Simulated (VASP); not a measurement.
N: single point with PBEsol

Crystal: N.

```
N
1.0
     4.36711    0.00000    0.00000
    -2.18355    3.78202    0.00000
     0.00000    0.00000    7.71876
N
4
Direct
  0.33333 0.66667 0.32126
  0.33333 0.66667 0.17874
  0.66667 0.33333 0.82126
  0.66667 0.33333 0.67874
```

| Property | Result |
| --- | --- |
| Program | VASP 6.6.1 |
| Task | single point |
| Functional | PBEsol |
| Potentials or basis | VASP PAW PBE potentials, release 64 (N) |
| Cutoff | 520 eV |
| k mesh | 6 × 6 × 4 |
| Occupations | gaussian, width 0.02 eV |
| Spin | no spin polarisation |
| Dipole correction | no |
| Further INCAR settings | ALGO = Normal; EDIFF = 1e-06; NBANDS = 18 |

```json
{
  "Pressure": "1.6 GPa",
  "Largest force": "1.869 eV/Å",
  "Band gap on the k mesh": "7.47 eV (least direct gap 7.60 eV)"
}
```

Forces on the atoms (eV/Å):
```
N    0.000  0.000  1.869
N    0.000  0.000 -1.869
N    0.000  0.000  1.869
N    0.000  0.000 -1.869
```

Stress tensor (GPa, compression positive):
```
-0.12  0.00  0.00
 0.00 -0.12  0.00
 0.00  0.00  4.91
```

Levels at points of the mesh, in eV from the valence-band top:
| k point | band 6 | band 7 | band 8 | band 9 | band 10 | band 11 | band 12 | band 13 | band 14 | band 15 |
| --- | --- | --- | --- | --- | --- | --- | --- | --- | --- | --- |
| (0.00, 0.00, 0.00) | -1.69 | -1.64 | -1.64 | -0.63 | 0.00 | 8.02 | 8.02 | 8.30 | 8.30 | 9.83 |
| (0.50, 0.00, 0.00) | -1.83 | -1.74 | -1.67 | -0.30 | -0.10 | 7.49 | 7.82 | 7.96 | 8.34 | 11.29 |
| (0.00, 0.00, 0.50) | -1.66 | -1.66 | -1.66 | -0.30 | -0.30 | 8.16 | 8.16 | 8.16 | 8.16 | 10.06 |
| (0.50, 0.00, 0.50) | -1.84 | -1.71 | -1.71 | -0.21 | -0.21 | 7.73 | 7.73 | 8.07 | 8.07 | 11.84 |

It took 23 s on 1 thread of AMD EPYC 9R45 96-Core Processor (Zen 5), with other jobs on the host, peak memory 0.2 GiB.

Caveat: the standard files for N, O and F lose accuracy on very short bonds; the stress differs along the axes, from -0 to 5 GPa; this functional lacks dispersion, which holds the molecules together, so the pressure and a relaxed volume are unreliable; the PAW data sets were made with another functional, which shifts forces and pressure a little. A k mesh can miss the band edges.
